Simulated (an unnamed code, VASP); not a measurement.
SiNi: VASP beside the unnamed code

```
Ni Si
1.0
     5.15386    0.00000    0.00000
     0.00000    3.37574    0.00000
     0.00000    0.00000    5.61807
Ni Si
4 4
Direct
  0.00829 0.25000 0.18846
  0.49171 0.75000 0.68846
  0.99171 0.75000 0.81154
  0.50829 0.25000 0.31154
  0.17873 0.25000 0.58413
  0.32127 0.75000 0.08413
  0.82127 0.75000 0.41587
  0.67873 0.25000 0.91587
```

Alike in both runs: functional PBE; k mesh 8 × 10 × 6; occupations gaussian, width 0.1 eV; no spin polarisation.

The unnamed code relaxed the structure, and its values are those at the end. VASP's run is a single point on that final structure, the one shown.

|  | VASP | unnamed code |
| --- | --- | --- |
| version | VASP 6.6.1 | unnamed code |
| potentials or method | VASP PAW PBE potentials, release 64 (Ni, Si) | scalar-relativistic, plane waves, PAW |
| plane-wave cutoff (eV) | 600 | 600 |
| valence electrons in the cell | 56 | 88 |

|  | VASP | unnamed code | unnamed code less VASP |
| --- | --- | --- | --- |
| gap on the k mesh at the Fermi level (eV) | none | none | - |
| pressure (GPa) | 0.0 | 0.0 | 0.00 |
| rms of the force components (eV/Å) | 0.004 | 0.001 | -0.0036 |

A gap of «none» marks a metal or a gap that the smearing closes. VASP's potentials hold 56 valence electrons a cell and the unnamed code's 88, so a difference there can come from the potentials and not from the codes.

Time and hardware:

|  | VASP | unnamed code |
| --- | --- | --- |
| wall time | not given | 114 s |
| run on | 1 core | 4 threads |
| processor | virtual AMD Turin | Arm Neoverse V1 |
| launch command | `mpirun -np 1 vasp_std > vasp.out` | `dft run input.yaml --threads 4 --pin off --max-ram 12288MiB --backend cpu --events-out ev --progress --plain --runs-dir out` |

Each time is that of a single run on a host shared with other jobs, which can slow it. The unnamed code's time covers its whole relaxation, of 6 steps. The unnamed code was a development build.
